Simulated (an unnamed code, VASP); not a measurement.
# Two plane-wave programs on ZnS

The input INCAR:

```
SYSTEM = ZnS
ALGO = Normal
EDIFF = 1E-6
ENCUT = 520
GGA = PE
ISIF = 2
ISMEAR = 0
LASPH = .TRUE.
LCHARG = .FALSE.
LREAL = .FALSE.
LWAVE = .FALSE.
NBANDS = 46
NELM = 80
PREC = Accurate
SIGMA = 0.05
```

File KPOINTS:

```
k-points
0
G
  12 12 2
  0 0 0
```

The input POSCAR:

```
ZnS
1.0
    3.8467234448      0.0000000000      0.0000000000
   -1.9233617224      3.3313602246      0.0000000000
    0.0000000000      0.0000000000     12.5902250307
Zn S
4 4
Direct
    0.0000000000      0.0000000000      0.0347995272
    0.0000000000      0.0000000000      0.5347995272
    0.3333333333      0.6666666667      0.2847736942
    0.6666666667      0.3333333333      0.7847736942
    0.0000000000      0.0000000000      0.1872896977
    0.0000000000      0.0000000000      0.6872896977
    0.3333333333      0.6666666667      0.4376354415
    0.6666666667      0.3333333333      0.9376354415
```

Input for the unnamed code:

```yaml
crystal:
  lattice:
    - [3.8467234448, 0.0, 0.0]
    - [-1.9233617224, 3.3313602246, 0.0]
    - [0.0, 0.0, 12.5902250307]
  atoms:
    - { symbol: Zn, position: [0.0, 0.0, 0.0347995272] }
    - { symbol: Zn, position: [0.0, 0.0, 0.5347995272] }
    - { symbol: Zn, position: [0.3333333333, 0.6666666667, 0.2847736942] }
    - { symbol: Zn, position: [0.6666666667, 0.3333333333, 0.7847736942] }
    - { symbol: S, position: [0.0, 0.0, 0.1872896977] }
    - { symbol: S, position: [0.0, 0.0, 0.6872896977] }
    - { symbol: S, position: [0.3333333333, 0.6666666667, 0.4376354415] }
    - { symbol: S, position: [0.6666666667, 0.3333333333, 0.9376354415] }
basis:
  ecutwfc: 420
kpoints:
  mp_grid: { grid: [12, 12, 2] }
hamiltonian:
  xc: pbe
scf:
  occupations: { method: gaussian, width: 0.05 }
output:
  forces: true
  stress: true
  eigenvalues: true
```

Change from the starting cell: all Zn atoms moved +0.438 Å, as atom 1 along Cartesian [0 0 1].

Alike in both runs: task single point; functional PBE; k mesh 12 × 12 × 2; occupations gaussian, width 0.05 eV; no spin polarisation.

|  | VASP | unnamed code |
| --- | --- | --- |
| version | VASP 6.6.1 | unnamed code |
| potentials or method | VASP PAW PBE potentials, release 64 (Zn, S) | scalar-relativistic, plane waves, PAW |
| plane-wave cutoff (eV) | 520 | 420 |
| valence electrons in the cell | 72 | 72 |

```tsv
	VASP	unnamed code	unnamed code less VASP
gap on the k mesh at the Fermi level (eV)	1.90	1.89	-0.013
least direct gap on the mesh (eV)	1.90	1.89	-0.013
pressure (GPa)	10.8	10.6	-0.16
traceless stress, the component that is largest in VASP (GPa)	27.94	27.78	-0.160
rms of the force components (eV/Å)	3.757	3.740	-0.0166
```

Atom by atom the forces differ by 0.017 eV/Å (rms over components).

Time and hardware:

|  | unnamed code | VASP |
| --- | --- | --- |
| wall time | 5.9 s | not given |
| run on | 2 threads | 1 core |
| processor | Intel Xeon 6975P-C (Granite Rapids) | Intel Xeon 6975P-C (Granite Rapids) |
| launch command | `dft run input.yaml --threads 2 --pin off --max-ram 5120MiB --backend cpu --events-out ev --progress --plain --runs-dir out` | `mpirun -np 1 vasp_std > vasp.out` |

Each time is that of a single run on a host shared with other jobs, which can slow it. A time includes anything else that the run computed. The unnamed code was a development build.
